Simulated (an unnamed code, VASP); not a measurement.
## Two plane-wave programs on Sb5Se

File INCAR:

```
SYSTEM = Sb5Se
ALGO = Normal
EDIFF = 1E-7
EDIFFG = -0.01
ENCUT = 600
GGA = PE
IBRION = 2
ISIF = 3
ISMEAR = 0
LASPH = .True.
LCHARG = .False.
LREAL = .False.
LWAVE = .False.
NELM = 80
NSW = 100
PREC = Accurate
SIGMA = 0.1
```

Contents of KPOINTS:

```
k-points
0
Gamma
  6 6 8
  0 0 0
```

Contents of POSCAR:

```
Sb5Se
1.0
    6.4248273100      0.0000000000      0.0000000000
   -3.2124136600      5.5640636700      0.0000000000
    0.0000000000      0.0000000000      5.3663101100
Sb Se
5 1
Direct
    0.3333333300      0.6666666700      0.0000000000
    0.6666666700      0.3333333300      0.0000000000
    0.5000000000      0.0000000000      0.5000000000
    0.5000000000      0.5000000000      0.5000000000
    0.0000000000      0.5000000000      0.5000000000
    0.0000000000      0.0000000000      0.0000000000
```

Input for the unnamed code:

```yaml
crystal:
  lattice:
    - [6.42482731, 0.0, 0.0]
    - [-3.21241366, 5.56406367, 0.0]
    - [0.0, 0.0, 5.36631011]
  atoms:
    - { symbol: Sb, position: [0.33333333, 0.66666667, 0.0] }
    - { symbol: Sb, position: [0.66666667, 0.33333333, 0.0] }
    - { symbol: Sb, position: [0.5, 0.0, 0.5] }
    - { symbol: Sb, position: [0.5, 0.5, 0.5] }
    - { symbol: Sb, position: [0.0, 0.5, 0.5] }
    - { symbol: Se, position: [0.0, 0.0, 0.0] }
basis:
  ecutwfc: 420
kpoints:
  mp_grid: { grid: [6, 6, 8] }
hamiltonian:
  xc: pbe
scf:
  occupations: { method: gaussian, width: 0.1 }
output:
  forces: true
  stress: true
  eigenvalues: true
relax:
  adjacent_minimum: "off"
  f_tol: 0.01
  max_steps: 80
  cell: { stress_tol: 0.05 }
```

Alike in both runs: task relaxation of cell and atoms; functional PBE; k mesh 6 × 6 × 8; occupations gaussian, width 0.1 eV; no spin polarisation.

|  | VASP | unnamed code |
| --- | --- | --- |
| version | VASP 6.6.1 | unnamed code |
| potentials or method | VASP PAW PBE potentials, release 64 (Sb, Se) | scalar-relativistic, plane waves, PAW |
| plane-wave cutoff (eV) | 600 | 420 |
| valence electrons in the cell | 31 | 91 |

The unnamed code gave:

```
gap on the k mesh at the Fermi level, each at its own relaxed structure (eV)  : none
relaxed volume (Å³/atom)                                                      : 29.29
relaxed length of the cell vector where the two differ most in proportion (Å) : 5.632
```

**Question.** Which values does VASP return?

**Answer.** gap on the k mesh at the Fermi level, each at its own relaxed structure (eV): none; relaxed volume (Å³/atom): 29.25; relaxed length of the cell vector where the two differ most in proportion (Å): 5.624.

A gap of «none» marks a metal or a gap that the smearing closes. VASP's potentials hold 31 valence electrons a cell and the unnamed code's 91, so a difference there can come from the potentials and not from the codes.

Neither program's run includes spin-orbit coupling.

How long it took:

- unnamed code: 88 s of wall time on 1 thread of an Intel Xeon Platinum 8488C (Sapphire Rapids), started by `dft run input.yaml --threads 1 --pin off --max-ram 2560MiB --backend cpu --events-out ev --progress --plain --runs-dir out`.

Each run was timed once on a shared host, so it is rough. The unnamed code's time covers its whole relaxation, of 6 steps. The unnamed code was a development build.
